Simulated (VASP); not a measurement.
A run of VASP 6.6.1:

File INCAR:

```
SYSTEM = LaP
PREC     = Accurate       ! precision mode
ENCUT    = 500            ! plane-wave cutoff, eV
EDIFF    = 1E-6           ! SCF threshold, eV
ISMEAR   = 0              ! smearing method
SIGMA    = 0.1            ! smearing width, eV
LREAL    = .FALSE.        ! projectors in reciprocal space
LASPH    = .TRUE.         ! aspherical terms in the spheres
NELM     = 200            ! most SCF steps
ALGO     = Normal         ! electronic algorithm
ISIF     = 2              ! what is computed and relaxed
LWAVE    = .FALSE.        ! write WAVECAR
LCHARG   = .FALSE.        ! write CHGCAR
GGA      = CA             ! functional
NBANDS   = 15             ! bands
GGA_COMPAT= .FALSE.      
LMAXMIX  = 6              ! l up to which the mixer works
```

The input KPOINTS:

```
Automatic mesh
0
G
  14 14 14
  0 0 0
```

Contents of POSCAR:

```
LaP
1.0
    0.0000000000      2.6976062851      2.6976062851
    2.6976062851      0.0000000000      2.6976062851
    2.6976062851      2.6976062851      0.0000000000
La P
1 1
Direct
    0.0000000000      0.0000000000      0.0000000000
    0.5000000000      0.5000000000      0.5000000000
```

Potentials or basis: VASP PAW LDA potentials, release 64 (La, P).

The run is started by

```console
$ cat potpaw_LDA.64/La/POTCAR potpaw_LDA.64/P/POTCAR > POTCAR
$ mpirun -np 1 vasp_std > vasp.out
```

Hardware: 1 thread of Intel Xeon 8481C, on a shared host.

**Question.** How long does it take, and how much memory?

**Answer.** Wall time 46 s on 1 thread of Intel Xeon 8481C, on a shared host, peak memory 0.2 GiB. Counts: scf iterations 12, k points 104.
